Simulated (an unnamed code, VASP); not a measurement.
# Two plane-wave programs on Na4H

```xyz
10
Lattice="7.2665 0.0000 0.0000 -2.4222 6.8509 0.0000 0.0000 0.0000 20.9665" Properties=species:S:1:pos:R:3 pbc="T T T"
Na    1.2111    1.7127    4.0000
Na    0.0000    5.1382    4.0000
Na    4.8443    1.7127    4.0000
Na    3.6333    5.1382    4.0000
Na    0.0000    0.0000    6.9665
Na   -1.2111    3.4255    6.9665
Na    3.6333    0.0000    6.9665
Na    2.4222    3.4255    6.9665
H    -2.4071    5.1382   10.5665
H    -1.2261    5.1382   10.5665
```

Alike in both runs: task single point; functional PBE; k mesh 4 × 4 × 1; occupations gaussian, width 0.1 eV; no spin polarisation.

|  | VASP | unnamed code |
| --- | --- | --- |
| version | VASP 6.6.1 | unnamed code |
| potentials or method | VASP PAW PBE potentials, release 64 (Na_pv, H) | scalar-relativistic, plane waves, PAW |
| plane-wave cutoff (eV) | 520 | 420 |
| valence electrons in the cell | 58 | 74 |

|  | VASP | unnamed code | unnamed code less VASP |
| --- | --- | --- | --- |
| gap on the k mesh at the Fermi level (eV) | none | none | - |
| rms of the force components (eV/Å) | 1.171 | 1.171 | 0.0000 |
| work function, face that differs most (eV) | 2.99 | 2.99 | -0.001 |

Atom by atom the forces differ by 0.000 eV/Å (rms over components). A gap of «none» marks a metal or a gap that the smearing closes. The functional is the same, so the differences come from potentials, cutoffs and numerics. VASP's potentials hold 58 valence electrons a cell and the unnamed code's 74, so a difference there can come from the potentials and not from the codes.

Run times:

|  | VASP | unnamed code |
| --- | --- | --- |
| wall time | not given | 6 s |
| run on | 1 core | 4 threads |
| processor | Intel Xeon Platinum 8488C (Sapphire Rapids) | Arm Neoverse V2 |
| launch command | `mpirun -np 1 vasp_std > vasp.out` | `dft run input.yaml --threads 4 --pin off --max-ram 12288MiB --backend cpu --events-out ev --progress --plain --runs-dir out` |

Each time is that of a single run on a shared host, so it is rough. A run may also have computed things that aren't shown. The unnamed code was a development build.
